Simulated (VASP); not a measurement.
The system is Hf2NbI.

```
Hf Nb I
1.0
     3.39693    0.00000    0.00000
     0.00000    3.39693    0.00000
     0.00000    0.00000    8.08869
Hf Nb I
2 1 1
Cartesian
  0.0000 0.0000 6.0535
  0.0000 0.0000 2.0352
  1.6985 1.6985 4.0443
  1.6985 1.6985 0.0000
```

The cell was built from a structure type or drawn by symmetry, and may not be a known phase.

| Item | Value |
| --- | --- |
| Program | VASP 6.6.1 |
| Task | relaxation of cell and atoms |
| Functional | PBE |
| Potentials or basis | VASP PAW PBE potentials, release 64 (Hf_pv, Nb_sv, I) |
| Cutoff | 600 eV |
| k mesh | 6 × 6 × 2 |
| Occupations | gaussian, width 0.1 eV |
| Spin | no spin polarisation |

At the start: pressure -5.1 GPa; volume 23.33 Å³/atom.

**Question.** Where does the relaxation end?

**Answer.** Over 12 steps the energy falls by 228.7 meV/atom and the volume is 23.76 Å³/atom (+1.8 %); space group P4/mmm (No. 123, to 0.1 Å) before and after.

Step by step:
```tsv
step	energy change (eV)	largest force (eV/Å)	pressure (GPa)	volume (Å³)
1	0.0000	1.6436	-5.10	93.34
2	-0.1837	1.1136	7.44	83.65
3	-0.2182	1.2825	3.37	86.23
4	-0.4881	1.1323	2.94	87.20
5	-0.7858	0.9828	6.62	90.07
6	-0.8124	0.0105	4.63	89.10
7	-0.8214	0.1611	5.15	89.37
8	-0.7340	0.5716	-6.37	103.41
9	-0.9103	0.2044	-0.44	94.96
10	-0.9104	0.1973	-0.32	94.81
11	-0.9145	0.0406	-0.17	94.99
12	-0.9146	0.0089	-0.13	95.03
```

Final structure:
```
Hf Nb I
1.0
     3.50479    0.00000    0.00000
     0.00000    3.50479    0.00000
     0.00000    0.00000    7.73623
Hf Nb I
2 1 1
Direct
  0.00000 0.00000 0.69673
  0.00000 0.00000 0.30327
  0.50000 0.50000 0.50000
  0.50000 0.50000 0.00000
```

Caveat: the k points lie up to 0.41 Å⁻¹ apart in the final cell, too coarse for converged energies and pressures of a metal.

Cost: the PBE cell relaxation behind this (4 atoms in its input) took 19 min on one MPI rank of Intel Xeon Platinum 8259CL (Skylake/Cascade Lake). Command: `mpirun -np 1 vasp_std > vasp.out`. The host was shared with other jobs.
